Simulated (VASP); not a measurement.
# GaSi2S2: single point with PBE

GaSi2S2:

```
CELL_PARAMETERS angstrom
1.67654 0.96795 9.93101
-1.67654 0.96795 9.93101
0.00000 -1.93591 9.93101
ATOMIC_POSITIONS crystal
Ga 0.00000 0.00000 0.00000
Si 0.60461 0.60461 0.60461
Si 0.39539 0.39539 0.39539
S 0.22812 0.22812 0.22812
S 0.77188 0.77188 0.77188
```

- Program: VASP 6.6.1
- Task: single point
- Functional: PBE
- Potentials or basis: VASP PAW PBE potentials, release 64 (Ga_d, Si, S)
- Cutoff: 500 eV
- k mesh: 5 × 5 × 5
- Occupations: gaussian, width 0.2 eV
- Spin: no spin polarisation
- Dipole correction: no
- Further INCAR settings: ALGO = Normal; EDIFF = 1e-06; NBANDS = 24

```
Pressure      : -0.1 GPa
Largest force : 0.040 eV/Å
```

Forces in eV/Å, atoms in the order of the input:
```
Ga   0.000  0.000  0.000
Si   0.000  0.000 -0.040
Si   0.000  0.000  0.040
S    0.000  0.000  0.019
S    0.000  0.000 -0.019
```

Stress tensor (GPa, compression positive):
```
-0.31  0.00  0.00
 0.00 -0.31  0.00
 0.00  0.00  0.34
```

Levels at points of the mesh, in eV from the Fermi level:
```tsv
k point	band 15	band 16	band 17	band 18	band 19	band 20
(0.00, 0.00, 0.00)	-2.18	1.14	2.16	2.72	2.72	3.05
```

It took 3.4 min on 1 thread of AMD EPYC 9R45 (Zen 5), on a shared host, peak memory 0.88 GiB.

Caveat: the k points lie up to 0.43 Å⁻¹ apart.
